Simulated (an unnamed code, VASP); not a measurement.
## CaO in VASP and in the unnamed code

```
Ca O
1.0
     0.00000    2.44900    2.44900
     2.44900    0.00000    2.44900
     2.44900    2.44900    0.00000
Ca O
1 1
Direct
  0.00000 0.00000 0.00000
  0.50000 0.50000 0.50000
```

Alike in both runs: task single point; functional PBE; k mesh 9 × 9 × 9; occupations fermi-dirac, width 0.01 eV; no spin polarisation.

|  | VASP | unnamed code |
| --- | --- | --- |
| version | VASP 6.6.1 | unnamed code |
| potentials or method | VASP PAW PBE potentials, release 64 (Ca_sv, O), cutoff 520 eV | all-electron LAPW, scalar-relativistic |

|  | VASP | unnamed code | unnamed code less VASP |
| --- | --- | --- | --- |
| gap on the k mesh at the Fermi level (eV) | 3.70 | 3.71 | +0.014 |
| pressure (GPa) | -3.6 | -4.0 | -0.43 |

The unnamed code ran all-electron here, and VASP with PAW potentials.

Time and hardware:

|  | VASP | unnamed code |
| --- | --- | --- |
| wall time | not given | 6.7 s |
| run on | 1 core | 1 thread |
| processor | Intel Xeon Platinum 8259CL (Skylake/Cascade Lake) | Arm Neoverse V1 |
| launch command | `mpirun -np 1 vasp_std > vasp.out` | `dft run input.yaml --threads 1 --pin off --max-ram 2048MiB --backend cpu --events-out ev --progress --plain --runs-dir out` |

Each time is that of a single run on a shared host, so it is rough. A time includes anything else that the run computed. The unnamed code was a development build.
